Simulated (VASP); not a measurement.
# Tl3B2As3 (R32) in VASP: a series of runs

Tl3B2As3 is run at these levels: PBE; tasks: single point.

Program: VASP 6.6.1. These are calculated values, not measurements. Logs are shortened: lines on timing, memory, paths and dates and some standing lists are left out, and cuts for length are marked.

## Step 1: The cell of the first run

Symmetry: R32, No. 155, trigonal system. The conventional cell has a = 8.279 Å, b = 8.279 Å, c = 11.645 Å, α = 90.00°, β = 90.00°, γ = 120.00°. Within 4.1 Å of Tl (site symmetry 2) lie 4 B at 3.01 to 3.97 Å and 6 As at 3.11 to 4.05 Å and 2 Tl at 3.89 Å. B (site symmetry 3) has 1 B at 1.72 Å and 3 As at 2.10 Å within 2.3 Å. Within 2.8 Å of As (site symmetry 2) lie 2 B at 2.10 Å.

The cell was generated, and may not be a known phase.

## Step 2: Single point, PBE

INCAR reads:

```
PREC     = Accurate       # precision mode
ENCUT    = 500            # plane-wave cutoff, eV
EDIFF    = 1E-6           # SCF threshold, eV
ISMEAR   = 0              # smearing method
SIGMA    = 0.1            # smearing width, eV
LREAL    = False          # projectors in reciprocal space
LASPH    = True           # aspherical terms in the spheres
NELM     = 120            # most SCF steps
ALGO     = Normal         # electronic algorithm
ISIF     = 2              # what is computed and relaxed
LWAVE    = False          # write WAVECAR
LCHARG   = False          # write CHGCAR
GGA      = PE             # functional
NBANDS   = 40             # bands
GGA_COMPAT= False
```

KPOINTS reads:

```
regular mesh
0
Gamma
  3 3 3
```

POSCAR reads:

```
Tl3B2As3
1.0
    4.1393478027      2.3898535682      3.8818137704
   -4.1393478027      2.3898535682      3.8818137704
    0.0000000000     -4.7797071363      3.8818137704
Tl B As
3 2 3
Direct
    0.1781317300      0.5000000000      0.8218682700
    0.8218682700      0.1781317300      0.5000000000
    0.5000000000      0.8218682700      0.1781317300
    0.9262191184      0.9262191184      0.9262191184
    0.0737808816      0.0737808816      0.0737808816
    0.2317227465      0.0000000000      0.7682772535
    0.7682772535      0.2317227465      0.0000000000
    0.0000000000      0.7682772535      0.2317227465
```

Potentials or basis: VASP PAW PBE potentials, release 64 (Tl_d, B, As).

Launch:

```sh
cat potpaw_PBE.64/Tl_d/POTCAR potpaw_PBE.64/B/POTCAR potpaw_PBE.64/As/POTCAR > POTCAR
mpirun -np 1 vasp_std > vasp.out
```

OUTCAR:

```text
PREC = Accurate
   ENCUT = 500
   EDIFF = 1E-6
   ISMEAR = 0
   LREAL = False
   LASPH = True
   NELM = 120
   ISIF = 2
   GGA = PE

 ion  position               nearest neighbor table
   1  0.178  0.500  0.822-   4 3.01   5 3.01   6 3.11   6 3.11   8 3.20   7 3.20   3 3.89   2 3.89

   2  0.822  0.178  0.500-   4 3.01   5 3.01   7 3.11   7 3.11   8 3.20   6 3.20   1 3.89   3 3.89

   3  0.500  0.822  0.178-   5 3.01   4 3.01   8 3.11   8 3.11   6 3.20   7 3.20   1 3.89   2 3.89

   4  0.926  0.926  0.926-   5 1.72   8 2.10   7 2.10   6 2.10   2 3.01   1 3.01   3 3.01
   5  0.074  0.074  0.074-   4 1.72   6 2.10   7 2.10   8 2.10   2 3.01   3 3.01   1 3.01
   6  0.232  0.000  0.768-   5 2.10   4 2.10   1 3.11   1 3.11   3 3.20   2 3.20
   7  0.768  0.232  0.000-   4 2.10   5 2.10   2 3.11   2 3.11   3 3.20   1 3.20
   8  0.000  0.768  0.232-   4 2.10   5 2.10   3 3.11   3 3.11   1 3.20   2 3.20

  LATTYP: Found a trigonal (rhomboedric) cell.
 ALAT       =     6.1574409016
 COS(alpha) =     0.0961563130

  Lattice vectors:

 A1 = (   4.1393478027,   2.3898535682,   3.8818137704)
 A2 = (  -4.1393478027,   2.3898535682,   3.8818137704)
 A3 = (   0.0000000000,  -4.7797071363,   3.8818137704)

Analysis of symmetry for initial positions (statically):
=====================================================================
 Subroutine PRICEL returns:
 Original cell was already a primitive cell.

 Routine SETGRP: Setting up the symmetry group for a
 trigonal (rhombohedral) supercell.

 Subroutine GETGRP returns: Found  6 space group operations
 (whereof  6 operations were pure point group operations)
 out of a pool of 12 trial point group operations.

The static configuration has the point symmetry D_3 .

Analysis of symmetry for dynamics (positions and initial velocities):
=====================================================================
 Subroutine PRICEL returns:
 Original cell was already a primitive cell.

 Routine SETGRP: Setting up the symmetry group for a
 trigonal (rhombohedral) supercell.

 Subroutine GETGRP returns: Found  6 space group operations
 (whereof  6 operations were pure point group operations)
 out of a pool of 12 trial point group operations.

The dynamic configuration has the point symmetry D_3 .

 Subroutine INISYM returns: Found  6 space group operations
 (whereof  6 operations are pure point group operations),
 and found     1 'primitive' translations
[... 91 lines left out ...]
   NSW    =      0    number of steps for IOM
   IBRION =     -1    ionic relax: 0-MD 1-quasi-New 2-CG
   NFREE  =      0    steps in history (QN), initial steepest desc. (CG)
   ISIF   =      2    stress and relaxation
   ISYM   =      2    0-nonsym 1-usesym 2-fastsym
   POTIM  = 0.5000    time-step for ionic-motion
   TEBEG  =    0.0;   TEEND  =   0.0 temperature during run
   PSTRESS=    0.0 pullay stress
   NELECT =      60.0000    total number of electrons
   NUPDOWN=      -1.0000    fix difference up-down
   EMIN   =  10.00;   EMAX   =-10.00  energy-range for DOS
   EFERMI =   0.00;   METHOD = LEGACY
   ISMEAR =     0;   SIGMA  =   0.10  broadening in eV -4-tet -1-fermi 0-gaus
   EFERMI_NEDOS =   21; number of points for ismear=-14 and -15
   IALGO  =     38    algorithm
   IMIX   =      4    mixing-type and parameters
     AMIX     =   0.40;   BMIX     =  1.00
     AMIX_MAG =   1.60;   BMIX_MAG =  1.00
  volume/ion in A,a.u.               =      28.80       194.35
  Fermi-wavevector in a.u.,A,eV,Ry     =   1.045431  1.975579 14.870171  1.092927
  Thomas-Fermi vector in A             =   2.180227
   LORBIT       =      0    0 simple, 1 ext, 2 COOP (PROOUT), +10 PAW based schemes
   GGA     = PE    functional components
   LHFCALC =     F    Hartree Fock is set to
   AEXX    =    0.0000 exact exchange contribution
   IVDW    =     0    specifies the selected vdW correction
   LEPSILON=     F    determine dielectric tensor
   LRPA    =     F    only Hartree local field effects (RPA)
 non-spin polarized calculation
 Gauss-broadening in eV      SIGMA  =   0.10
  energy-cutoff  :      500.00
  volume of cell :      230.40
 maximum number of plane-waves:      5869
 NGX is ok and might be reduce to    48

 number of electron      60.0000010 magnetization

 Free energy of the ion-electron system (eV)
  ---------------------------------------------------
  ext. energy  EPLUGINS =         0.00000000
  ---------------------------------------------------
  free energy    TOTEN  =       -29.89897978 eV

  energy without entropy =      -29.87046907  energy(sigma->0) =      -29.88472443

 E-fermi :   2.8936     XC(G=0):  -8.4090

 val. band max:        2.7330513678   @ k =   0.3333   0.3333   0.3333
 cond. band min:       2.8989483422   @ k =   0.3333   0.3333  -0.0000
 fundamental gap:      0.1658969745
 Fermi energy:         2.8935709374

 k-point     1 :       0.0000    0.0000    0.0000
  band No.  band energies     occupation
      1     -10.9116      2.00000
      2      -8.6609      2.00000
      3      -8.6609      2.00000
      4      -8.2887      2.00000
      5      -8.2246      2.00000
      6      -8.1988      2.00000
[... 247 lines left out ...]
     39       7.4554      0.00000
     40       7.6082      0.00000

------------------------ aborting loop because EDIFF is reached ----------------------------------------

  FORCE on cell =-STRESS in cart. coord.  units (eV):
  Direction    XX          YY          ZZ          XY          YZ          ZX
  --------------------------------------------------------------------------------------
  -------------------------------------------------------------------------------------
  Total        1.0309631      1.0309631      0.7859021      0.0000000      0.0000000      0.0000000
  in kB        7.1690988      7.1690988      5.4649963      0.0000000      0.0000000      0.0000000
  external PRESSURE =       6.6010646 kB  Pullay stress =       0.0000000 kB

 VOLUME and BASIS-vectors are now :
 -----------------------------------------------------------------------------
  energy-cutoff  :      500.00
  volume of cell :      230.40
      direct lattice vectors                 reciprocal lattice vectors
     4.139347803  2.389853568  3.881813770     0.120791976  0.069739280  0.085870511
    -4.139347803  2.389853568  3.881813770    -0.120791976  0.069739280  0.085870511
     0.000000000 -4.779707136  3.881813770     0.000000000 -0.139478560  0.085870511

 POSITION                                       TOTAL-FORCE (eV/Angst)
 -----------------------------------------------------------------------------------
     -1.33232     -2.30765      5.82272        -0.005041     -0.008730      0.000000
      2.66465      0.00000      5.82272         0.010081     -0.000000      0.000000
     -1.33232      2.30765      5.82272        -0.005041      0.008730      0.000000
      0.00000      0.00000     10.78623        -0.000000     -0.000000     -0.111395
      0.00000      0.00000      0.85921        -0.000000      0.000000      0.111395
      0.95918     -3.11836      3.88181         0.102417      0.177392      0.000000
      2.22099      2.38985      3.88181        -0.204834     -0.000000      0.000000
     -3.18017      0.72850      3.88181         0.102417     -0.177392      0.000000
 -----------------------------------------------------------------------------------
    total drift:                               -0.000000      0.000000     -0.000000

  FREE ENERGIE OF THE ION-ELECTRON SYSTEM (eV)
  ---------------------------------------------------
  free  energy   TOTEN  =       -29.8989797808 eV

  energy  without entropy=      -29.8704690711  energy(sigma->0) =      -29.88472443
```

Run time: 56 s. Hardware: 1 thread of Intel Xeon (Emerald Rapids), shared host; peak memory 0.34 GiB.

Results:

```
Free energy            : -29.8990 eV
Pressure               : 0.7 GPa
Largest force          : 0.205 eV/Å
Band gap on the k mesh : zero (bands 30 and 31 overlap by 0.21 eV)
```

Forces on the atoms (eV/Å):
```
Tl  -0.005 -0.009  0.000
Tl   0.010  0.000  0.000
Tl  -0.005  0.009  0.000
B    0.000  0.000 -0.111
B    0.000  0.000  0.111
As   0.102  0.177  0.000
As  -0.205  0.000  0.000
As   0.102 -0.177  0.000
```

Stress tensor (GPa, compression positive):
```
0.72 0.00 0.00
0.00 0.72 0.00
0.00 0.00 0.55
```

Levels at points of the mesh, in eV from the Fermi level:
```csv
k point,band 27,band 28,band 29,band 30,band 31,band 32,band 33,band 34
"(0.00, 0.00, 0.00)",-2.50,-0.91,-0.91,-0.58,-0.20,1.73,1.73,1.86
```

Caveat: spin-orbit coupling is left out, which moves the levels of the heavy elements.

## Step 3: Single point, PBE

This run uses another cell than the first one, of 29.44 Å³/atom.

INCAR reads:

```
  ALGO = Normal
  EDIFF = 1E-6
  ENCUT = 500
  GGA = PE
  GGA_COMPAT = False
  ISIF = 2
  ISMEAR = 0
  LASPH = True
  LCHARG = False
  LREAL = False
  LWAVE = False
  NBANDS = 40
  NELM = 120
  PREC = Accurate
  SIGMA = 0.1
```

KPOINTS reads:

```
k-points
0
Gamma
  3 3 3
```

POSCAR reads:

```
Tl3B2As3
1.0
    4.1682720156      2.4065529703      3.9132196650
   -4.1682720156      2.4065529703      3.9132196650
    0.0000000000     -4.8131059405      3.9132196651
Tl B As
3 2 3
Direct
    0.1748558531      0.5000000000      0.8251441469
    0.8251441469      0.1748558531      0.5000000000
    0.5000000000      0.8251441469      0.1748558531
    0.9268310965      0.9268310965      0.9268310965
    0.0731689035      0.0731689035      0.0731689035
    0.2307631180      0.0000000000      0.7692368820
    0.7692368820      0.2307631180      0.0000000000
    0.0000000000      0.7692368820      0.2307631180
```

Potentials or basis: VASP PAW PBE potentials, release 64 (Tl_d, B, As).

Launch:

```sh
cat potpaw_PBE.64/Tl_d/POTCAR potpaw_PBE.64/B/POTCAR potpaw_PBE.64/As/POTCAR > POTCAR
mpirun -np 1 vasp_std > vasp.out
```

Wall time 2 min (1 thread of Intel Xeon 8481C, shared host); peak memory 0.34 GiB.

Results (log left out):

```
Free energy            : -29.9104 eV
Pressure               : 0.3 GPa
Largest force          : 0.108 eV/Å
Band gap on the k mesh : zero (bands 30 and 31 overlap by 0.17 eV)
```

Forces on the atoms (eV/Å):
```
Tl  -0.007 -0.012  0.000
Tl   0.013  0.000  0.000
Tl  -0.007  0.012  0.000
B    0.000  0.000 -0.077
B    0.000  0.000  0.077
As   0.054  0.094  0.000
As  -0.108  0.000  0.000
As   0.054 -0.094  0.000
```

Stress tensor (GPa, compression positive):
```
0.31 0.00 0.00
0.00 0.31 0.00
0.00 0.00 0.17
```

Levels at points of the mesh, in eV from the Fermi level:
| k point | band 27 | band 28 | band 29 | band 30 | band 31 | band 32 | band 33 | band 34 |
| --- | --- | --- | --- | --- | --- | --- | --- | --- |
| (0.00, 0.00, 0.00) | -2.42 | -0.88 | -0.88 | -0.53 | -0.17 | 1.77 | 1.77 | 1.87 |

Caveat: spin-orbit coupling is left out, which moves the levels of the heavy elements.

The gap in the log of VASP goes by the Fermi energy; the results here count the filled bands.